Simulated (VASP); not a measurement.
Set up this calculation in VASP 6.6.1, as the native input.

- Task: electric field gradients
- Functional: PBEsol
- Potentials or basis: VASP PAW PBE potentials, release 64 (Pb_d)
- Cutoff: 520 eV
- k mesh: 14 × 14 × 8
- Occupations: fermi-dirac, width 0.08 eV
- Spin: no spin polarisation
- Dipole correction: no
- Further INCAR settings: ALGO = Normal; EDIFF = 1e-08; NBANDS = 21

The structure of Pb lies in POSCAR:

```
Pb
1.0
    3.5482533262      0.0000000000      0.0000000000
   -1.7741266631      3.0728775195      0.0000000000
    0.0000000000      0.0000000000      5.6996356773
Pb
2
Direct
    0.3333333333      0.6666666667      0.2500000000
    0.6666666667      0.3333333333      0.7500000000
```

This isn't the form of Pb at room conditions, which is fcc.

These files were run (other wordings do the same):

INCAR

```
PREC     = Accurate       # precision mode
ENCUT    = 520            # plane-wave cutoff, eV
EDIFF    = 1E-8           # SCF threshold, eV
ISMEAR   = -1             # smearing method
SIGMA    = 0.08           # smearing width, eV
LREAL    = F              # projectors in reciprocal space
LASPH    = T              # aspherical terms in the spheres
NELM     = 60             # most SCF steps
ALGO     = Normal         # electronic algorithm
ISIF     = 2              # what is computed and relaxed
LWAVE    = F              # write WAVECAR
LCHARG   = F              # write CHGCAR
GGA      = PS             # functional
LEFG     = T            
NBANDS   = 21             # bands
```

KPOINTS

```
regular mesh
0
Gamma
  14 14 8
```

Potentials or basis: VASP PAW PBE potentials, release 64 (Pb_d).

Command:

```sh
$ cat potpaw_PBE.64/Pb_d/POTCAR > POTCAR
$ mpirun -np 1 vasp_std > vasp.out
```

Results of the run:

```json
{
 "Pressure": "-1.7 GPa",
 "Band gap on the k mesh": "zero (bands 14 and 15 overlap by 6.99 eV)",
 "Largest electric field gradient by atom": "Pb -42.0 V/Å²"
}
```

Caveat: without QUAD_EFG the Cq values of the log hold for a quadrupole moment of 1 mb, not for the nuclei; the PAW data sets were made with another functional, which shifts forces and pressure a little; spin-orbit coupling is left out, which moves the levels of the heavy elements.

Run time: 82 s on 1 thread of Intel(R) Xeon(R) Platinum 8488C (Sapphire Rapids) (shared host), peak memory 0.26 GiB.
